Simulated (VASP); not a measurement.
BeSi64 (a cell with a defect): single point with PBEsol

BeSi64 (a cell with a defect):

```
CELL_PARAMETERS angstrom
10.86558 0.00000 0.00000
0.00000 10.86558 0.00000
0.00000 0.00000 10.86558
ATOMIC_POSITIONS crystal
Si 0.00124 0.00114 0.00117
Si 0.00113 0.00105 0.50121
Si 0.00109 0.50134 0.00090
Si 0.99935 0.50086 0.50086
Si 0.50143 0.00100 0.00090
Si 0.50097 0.99922 0.50087
Si 0.50091 0.50081 0.99929
Si 0.39860 0.39852 0.39850
Si 0.12647 0.12637 0.12643
Si 0.12398 0.12392 0.63053
Si 0.12397 0.63047 0.12379
Si 0.12489 0.62604 0.62606
Si 0.63056 0.12390 0.12378
Si 0.62614 0.12479 0.62606
Si 0.62610 0.62601 0.12487
Si 0.62519 0.62510 0.62516
Si 0.25138 0.25129 0.00127
Si 0.24934 0.24922 0.50551
Si 0.25166 0.75227 0.00035
Si 0.25098 0.75060 0.50213
Si 0.75237 0.25157 0.00034
Si 0.75069 0.25089 0.50213
Si 0.75153 0.75143 0.00094
Si 0.75127 0.75117 0.50320
Si 0.37700 0.37691 0.12632
Si 0.37994 0.37985 0.62686
Si 0.37700 0.87639 0.12693
Si 0.37681 0.87534 0.62751
Si 0.87648 0.37690 0.12694
Si 0.87542 0.37673 0.62750
Si 0.87645 0.87636 0.12649
Si 0.87658 0.87649 0.62626
Si 0.25145 0.00122 0.25130
Si 0.25158 0.00047 0.75222
Si 0.24918 0.50568 0.24921
Si 0.25103 0.50211 0.75057
Si 0.75230 0.00046 0.25148
Si 0.75156 0.00093 0.75147
Si 0.75069 0.50212 0.25094
Si 0.75124 0.50325 0.75116
Si 0.37717 0.12610 0.37697
Si 0.37694 0.12696 0.87638
Si 0.37992 0.62688 0.37987
Si 0.37687 0.62737 0.87540
Si 0.87646 0.12693 0.37689
Si 0.87650 0.12637 0.87643
Si 0.87549 0.62745 0.37679
Si 0.87661 0.62617 0.87657
Si 0.00133 0.25135 0.25129
Si 0.00054 0.25151 0.75223
Si 0.00054 0.75221 0.25149
Si 0.00102 0.75146 0.75146
Si 0.50576 0.24907 0.24924
Si 0.50220 0.25093 0.75056
Si 0.50222 0.75060 0.25094
Si 0.50333 0.75115 0.75117
Si 0.12623 0.37707 0.37695
Si 0.12705 0.37686 0.87638
Si 0.12702 0.87637 0.37689
Si 0.12646 0.87641 0.87643
Si 0.62697 0.37982 0.37988
Si 0.62747 0.37678 0.87539
Si 0.62756 0.87540 0.37678
Si 0.62626 0.87652 0.87656
Be 0.51099 0.51091 0.51081
```

* Program: VASP 6.6.1
* Task: single point
* Functional: PBEsol
* Potentials or basis: VASP PAW PBE potentials, release 64 (Si, Be)
* Cutoff: 520 eV
* k mesh: 1 × 1 × 1
* Occupations: fermi-dirac, width 0.05 eV
* Spin: no spin polarisation
* Dipole correction: no
* Further INCAR settings: LREAL = Auto; ALGO = Normal; EDIFF = 1e-06; NBANDS = 167

```json
{
  "Pressure": "1.1 GPa",
  "Largest force": "0.575 eV/Å"
}
```

Forces in eV/Å, atoms in the order of the input:
```
Si  -0.017 -0.016 -0.003
Si  -0.055 -0.056  0.068
Si  -0.046  0.037 -0.037
Si  -0.014  0.023  0.033
Si   0.037 -0.046 -0.037
Si   0.022 -0.013  0.033
Si   0.022  0.022  0.003
Si   0.306  0.307  0.305
Si  -0.091 -0.093 -0.095
Si  -0.115 -0.116 -0.111
Si  -0.115 -0.086 -0.118
Si  -0.078 -0.051 -0.050
Si  -0.086 -0.116 -0.118
Si  -0.051 -0.078 -0.052
Si  -0.048 -0.049 -0.084
Si   0.131  0.132  0.117
Si   0.083  0.085 -0.027
Si   0.134  0.136 -0.106
Si   0.113  0.116  0.002
Si   0.086  0.098  0.039
Si   0.114  0.114  0.002
Si   0.098  0.086  0.039
Si   0.053  0.053  0.015
Si   0.030  0.029  0.049
Si  -0.059 -0.061  0.007
Si  -0.048 -0.048 -0.198
Si  -0.061 -0.031 -0.023
Si  -0.055 -0.010 -0.048
Si  -0.030 -0.061 -0.024
Si  -0.009 -0.056 -0.047
Si  -0.005 -0.006 -0.024
Si   0.000  0.000 -0.017
Si   0.079 -0.031  0.087
Si   0.115 -0.012  0.128
Si   0.151 -0.114  0.139
Si   0.084  0.036  0.101
Si   0.120 -0.006  0.120
Si   0.051  0.008  0.059
Si   0.099  0.035  0.086
Si   0.031  0.038  0.038
Si  -0.074  0.016 -0.063
Si  -0.062 -0.018 -0.035
Si  -0.051 -0.191 -0.054
Si  -0.059 -0.034 -0.020
Si  -0.031 -0.013 -0.072
Si  -0.005 -0.010 -0.016
Si  -0.014 -0.042 -0.063
Si  -0.013  0.007 -0.020
Si  -0.032  0.080  0.088
Si  -0.012  0.116  0.127
Si  -0.006  0.120  0.120
Si   0.009  0.051  0.059
Si  -0.114  0.152  0.137
Si   0.036  0.084  0.102
Si   0.035  0.100  0.088
Si   0.037  0.031  0.039
Si   0.016 -0.075 -0.063
Si  -0.018 -0.062 -0.034
Si  -0.013 -0.032 -0.072
Si  -0.009 -0.007 -0.016
Si  -0.190 -0.051 -0.054
Si  -0.035 -0.060 -0.020
Si  -0.043 -0.015 -0.064
Si   0.007 -0.013 -0.019
Be  -0.333 -0.334 -0.328
```

Stress tensor (GPa, compression positive):
```
 1.13 -0.05 -0.03
-0.05  1.13 -0.03
-0.03 -0.03  1.13
```

Levels at points of the mesh, in eV from the Fermi level:
| k point | band 127 | band 128 | band 129 | band 130 | band 131 | band 132 |
| --- | --- | --- | --- | --- | --- | --- |
| (0.00, 0.00, 0.00) | -0.26 | -0.26 | -0.20 | 0.21 | 0.21 | 0.36 |

Wall time 5.3 min on 1 thread of Intel Xeon 8481C (shared host), peak memory 1 GiB.

Caveat: the k points lie up to 0.58 Å⁻¹ apart; the PAW data sets were made with another functional, which shifts forces and pressure a little.
